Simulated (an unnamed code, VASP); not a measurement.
# InSb in VASP and in the unnamed code

File POSCAR:

```
InSb
1.0
   -0.1371891961      3.2735043421      3.2735043421
    3.2735043421     -0.1371891961      3.2735043421
    3.2735043421      3.2735043421     -0.1371891961
In Sb
1 1
Direct
   -0.0032587236     -0.0032587236     -0.0032587236
    0.2532587236      0.2532587236      0.2532587236
```

Contents of INCAR.step1:

```
SYSTEM = InSb
PREC = Accurate
ENCUT = 550
ISMEAR = -1
SIGMA = 0.02
LREAL = .FALSE.
LASPH = .TRUE.
NELM = 120
NBANDS = 21
GGA = PE
ALGO = Normal
EDIFF = 1E-5
LWAVE = .TRUE.
LCHARG = .FALSE.
GGA_COMPAT = .FALSE.
```

The input INCAR.step2:

```
SYSTEM = InSb
PREC = Accurate
ENCUT = 550
EDIFF = 1E-6
ISMEAR = -1
SIGMA = 0.02
LREAL = .FALSE.
LASPH = .TRUE.
NELM = 120
ALGO = Normal
ISIF = 2
LWAVE = .FALSE.
LCHARG = .FALSE.
METAGGA = R2SCAN
LMIXTAU = .TRUE.
NBANDS = 21
ISTART = 1
GGA_COMPAT = .FALSE.
```

The input KPOINTS:

```
Automatic mesh
0
G
  6 6 6
  0 0 0
```

Input for the unnamed code:

```yaml
crystal:
  lattice:
    - [-0.1371891961, 3.2735043421, 3.2735043421]
    - [3.2735043421, -0.1371891961, 3.2735043421]
    - [3.2735043421, 3.2735043421, -0.1371891961]
  atoms:
    - { symbol: In, position: [-0.0032587236, -0.0032587236, -0.0032587236] }
    - { symbol: Sb, position: [0.2532587236, 0.2532587236, 0.2532587236] }
kpoints:
  mp_grid: { grid: [6, 6, 6] }
  band_path:
    path:
      - [0.0, 0.0, 0.0]
      - [-0.5, -0.5, 0.0]
      - [-0.375, -0.375, 0.25]
      - [-0.375, 0.0, 0.375]
      - [0.0, 0.0, 0.5]
      - [-0.5, -0.25, 0.25]
      - [-0.036458, 0.0, 0.036458]
      - [0.5, 0.5, 0.5]
    npoints: 1
hamiltonian:
  xc: r2scan
scf:
  occupations: { method: fermi_dirac, width: 0.02 }
  n_extra_bands: 4
output:
  forces: true
  stress: true
  eigenvalues: true
  write_density: true
  write_potential: true
  elf: true
  volumetric_format: npy
```

Change from the starting cell: epitaxial_111 strain +4.0%.

Alike in both runs: task single point; functional r2SCAN; k mesh 6 × 6 × 6; occupations fermi-dirac, width 0.02 eV; no spin polarisation.

|  | VASP | unnamed code |
| --- | --- | --- |
| version | VASP 6.6.1 | unnamed code |
| potentials or method | VASP PAW PBE potentials, release 64 (In_d, Sb_d_GW) | plane waves, PAW |
| plane-wave cutoff (eV) | 550 | 500 |
| valence electrons in the cell | 28 | 28 |

```tsv
	VASP	unnamed code	unnamed code less VASP
pressure (GPa)	-2.1	-2.1	+0.04
traceless stress, the component that is largest in VASP (GPa)	1.05	1.05	-0.004
```

VASP's potentials were made for PBE, not for r2SCAN. With one functional, cell and mesh, what is left measures potentials, basis and numerics.

Spin-orbit coupling is off throughout.

How long it took:

- unnamed code: 4.5 s of wall time on 2 threads of an AMD EPYC 7R13 (Zen 3), started by `dft run input.yaml --threads 2 --pin off --max-ram 29491MiB --backend cpu --events-out ev --progress --plain --runs-dir out`.

Each time is that of a single run on a host shared with other jobs, which can slow it. A time includes anything else that the run computed. The unnamed code was a development build. These times show the scale of the cost.
